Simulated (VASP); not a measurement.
A run of VASP 6.6.1 is set up as follows.

INCAR

```
  PREC = Accurate
  ENCUT = 400
  EDIFF = 1E-6
  ISMEAR = 0
  SIGMA = 0.04
  LREAL = F
  LASPH = T
  NELM = 120
  ALGO = Normal
  ISIF = 2
  LWAVE = F
  LCHARG = F
  LDIPOL = T
  IDIPOL = 3
  DIPOL = 0.5 0.5 0.386
  GGA = CA
  NBANDS = 20
  GGA_COMPAT = F
  NELMDL = -8
```

The input KPOINTS:

```
regular mesh
0
Gamma
  12 12 1
```

The input POSCAR:

```
Te2W
1.0
    3.4924083325      0.0000000000      0.0000000000
   -1.7462041663      3.0245143363      0.0000000000
    0.0000000000      0.0000000000     24.1000000000
Te W
2 1
Direct
    0.6666666667      0.3333333333      0.3120074369
    0.6666666667      0.3333333333      0.4610473428
    0.3333333333      0.6666666667      0.3863797684
```

Potentials or basis: VASP PAW LDA potentials, release 64 (Te, W_sv).

The run is started by

```bash
$ cat potpaw_LDA.64/Te/POTCAR potpaw_LDA.64/W_sv/POTCAR > POTCAR
$ mpirun -np 1 vasp_std > vasp.out
```

(1) What does it give for the largest force?

(2) Estimate the band gap on the k mesh.

Answers

(1) 0.087 eV/Å.

(2) 1.18 eV.

Caveat: spin-orbit coupling is left out, which moves the levels of the heavy elements.

Timing: the LDA single point behind this (3 atoms in its input) needed 60 s of wall time on one MPI rank of Intel Xeon (Emerald Rapids). The host was shared with other jobs.
